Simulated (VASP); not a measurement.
Set up this calculation in VASP 6.6.1, as the native input.

```
Task                   : single point
Functional             : PBE
Potentials or basis    : VASP PAW PBE potentials, release 64 (Mn_pv, O)
Cutoff                 : 520 eV
k mesh                 : 5 × 8 × 7
Occupations            : gaussian, width 0.1 eV
Spin                   : collinear spin, antiferromagnetic start
Starting moments       : [4.5, -4.5, 0.0, 0.0] μB
Hubbard terms          : Mn d U = 2.3 eV
Dipole correction      : no
Further INCAR settings : ALGO = Normal; EDIFF = 1e-07; NBANDS = 31; ISYM = 0
```

The structure of MnO lies in POSCAR:

```
MnO
1.0
   -2.2075000000     -4.4150000000     -2.2075000000
   -2.2075000000      0.0000000000     -2.2075000000
    2.2075000000      0.0000000000     -2.2075000000
Mn O
2 2
Direct
    0.0000000000      0.0000000000      0.0000000000
    0.5000000000      0.0000000000      0.5000000000
    0.0000000000      0.5000000000      0.5000000000
    0.5000000000      0.5000000000      0.0000000000
```

These files were run (other wordings do the same):

INCAR

```
SYSTEM = MnO
ALGO = Normal
EDIFF = 1E-7
ENCUT = 520
GGA = PE
ISIF = 2
ISMEAR = 0
ISPIN = 2
ISYM = 0
LASPH = .TRUE.
LCHARG = .FALSE.
LDAU = .TRUE.
LDAUJ = 0 0
LDAUL = 2 -1
LDAUPRINT = 1
LDAUTYPE = 2
LDAUU = 2.3 0
LMAXMIX = 4
LORBIT = 11
LREAL = .FALSE.
LWAVE = .FALSE.
MAGMOM = 4.5 -4.5 0 0
NBANDS = 31
NELM = 150
PREC = Accurate
SIGMA = 0.1
```

KPOINTS

```
k-points
0
G
  5 8 7
  0 0 0
```

Potentials or basis: VASP PAW PBE potentials, release 64 (Mn_pv, O).

Launch:

```sh
$ cat potpaw_PBE.64/Mn_pv/POTCAR potpaw_PBE.64/O/POTCAR > POTCAR
$ mpirun -np 1 vasp_std > vasp.out
```

It gave:

```yaml
Pressure: 8.0 GPa
Band_gap_on_the_k_mesh: 0.45 eV
Net_moment: 0.00 μB per cell
Site_moments: Mn +4.54, -4.54; O +0.07, -0.07 μB
Valence_electrons_inside_the_program's_atomic_spheres: Mn 11.36; O 5.01
```

Caveat: the cell stands under pressure.

It took 4.9 min on 1 thread of Intel Xeon 8481C, on a shared host, peak memory 0.37 GiB.
